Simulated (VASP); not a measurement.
Here is a VASP 6.6.1 calculation.

The input INCAR:

```
PREC = Accurate
ENCUT = 600
EDIFF = 1E-6
ISMEAR = -1
SIGMA = 0.02
LREAL = F
LASPH = T
NELM = 120
ALGO = Normal
ISIF = 2
LWAVE = F
LCHARG = F
GGA = PE
NBANDS = 17
GGA_COMPAT = F
```

Contents of KPOINTS:

```
Automatic mesh
0
Gamma
  8 8 8
```

File POSCAR:

```
PbO
1.0
    3.1666541618     -0.0127174866     -0.0127174866
   -0.0127174866      3.1666541618     -0.0127174866
   -0.0127174866     -0.0127174866      3.1666541618
Pb O
1 1
Direct
    0.0000000000      0.0000000000      0.0000000000
    0.5000000000      0.5000000000      0.5000000000
```

Potentials or basis: VASP PAW PBE potentials, release 64 (Pb_d, O).

Launch:

```console
$ cat potpaw_PBE.64/Pb_d/POTCAR potpaw_PBE.64/O/POTCAR > POTCAR
$ mpirun -np 1 vasp_std > vasp.out
```

**Question.** Estimate the band gap on the k mesh.

**Answer.** 0.41 eV (least direct gap 0.79 eV).

**Question.** Estimate the pressure.

**Answer.** 4.6 GPa.

Caveat: the cell differs from its parent crystal (strain along [111] -1.2%); the cell stands under pressure; the structure was generated, so it needn't be the stable form of PbO; spin-orbit coupling is left out, which moves the levels of the heavy elements. A k mesh can miss the band edges.

Time and hardware: the PBE single point behind this (2 atoms in its input) took 82 s on one MPI rank of Intel Xeon 8481C. The host was shared, so the time is rough.
